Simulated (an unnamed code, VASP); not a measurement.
Si3N4: VASP beside the unnamed code

INCAR

```
ALGO = Normal
EDIFF = 1E-6
EDIFFG = -0.04
ENCUT = 600
GGA = PE
IBRION = 2
ISIF = 3
ISMEAR = 0
LASPH = T
LCHARG = F
LREAL = F
LWAVE = F
NELM = 80
NSW = 90
PREC = Accurate
SIGMA = 0.1
```

The input KPOINTS:

```
k-points
0
Gamma
  4 4 6
```

Contents of POSCAR:

```
Si3N4
1.0
    3.2542279100     -4.4670753600      0.0000000000
    3.2542279100      4.4670753600      0.0000000000
    0.0000000000      0.0000000000      3.1180597600
Si N
3 4
Direct
    0.5000000000      0.0000000000      0.5000000000
    0.0000000000      0.5000000000      0.5000000000
    0.0000000000      0.0000000000      0.0000000000
    0.7937246600      0.7937246600      0.5000000000
    0.2062753400      0.2062753400      0.5000000000
    0.2277248000      0.7722752000      0.0000000000
    0.7722752000      0.2277248000      0.0000000000
```

Input for the unnamed code:

```yaml
crystal:
  lattice:
    - [3.25422791, -4.46707536, 0.0]
    - [3.25422791, 4.46707536, 0.0]
    - [0.0, 0.0, 3.11805976]
  atoms:
    - { symbol: Si, position: [0.5, 0.0, 0.5] }
    - { symbol: Si, position: [0.0, 0.5, 0.5] }
    - { symbol: Si, position: [0.0, 0.0, 0.0] }
    - { symbol: "N", position: [0.79372466, 0.79372466, 0.5] }
    - { symbol: "N", position: [0.20627534, 0.20627534, 0.5] }
    - { symbol: "N", position: [0.2277248, 0.7722752, 0.0] }
    - { symbol: "N", position: [0.7722752, 0.2277248, 0.0] }
basis:
  ecutwfc: 420
kpoints:
  mp_grid: { grid: [4, 4, 6] }
hamiltonian:
  xc: pbe
scf:
  occupations: { method: gaussian, width: 0.1 }
  lower_state_search: "off"
output:
  forces: true
  stress: true
  eigenvalues: true
relax:
  adjacent_minimum: "off"
  f_tol: 0.04
  max_steps: 70
  cell: { stress_tol: 0.4 }
```

Change from the starting cell: species swapped into the Ni3O4 type (Cmmm, No. 65).

Alike in both runs: task relaxation of cell and atoms; functional PBE; k mesh 4 × 4 × 6; occupations gaussian, width 0.1 eV; no spin polarisation.

```csv
,VASP,unnamed code
version,VASP 6.6.1,unnamed code
potentials or method,"VASP PAW PBE potentials, release 64 (Si, N), cutoff 600 eV","scalar-relativistic, plane waves, PAW"
valence electrons in the cell,32,32
```

The unnamed code gave:

```
gap on the k mesh at the Fermi level, each at its own relaxed structure (eV) : 0.82
relaxed volume (Å³/atom)                                                     : 8.39
relaxed cell length with the largest relative difference (Å)                 : 4.659
```

Task: What did VASP give for the same quantities?

Result: gap on the k mesh at the Fermi level, each at its own relaxed structure (eV): 0.80; relaxed volume (Å³/atom): 8.40; relaxed cell length with the largest relative difference (Å): 4.661.

Noted on VASP's run: the volume moved by over 15 %.

Time and hardware:

|  | VASP | unnamed code |
| --- | --- | --- |
| wall time | not given | 18 s |
| run on | 1 core | 1 thread |
| processor | Intel Xeon 8259CL | Intel Xeon 6975P-C (Granite Rapids) |
| launch command | `mpirun -np 1 vasp_std > vasp.out` | `dft run input.yaml --threads 1 --pin off --max-ram 2560MiB --backend cpu --events-out ev --progress --plain --runs-dir out` |

Each time is that of a single run on a host shared with other jobs, which can slow it. The unnamed code's time covers its whole relaxation, of 10 steps. The unnamed code was a development build. These times show the scale of the cost.
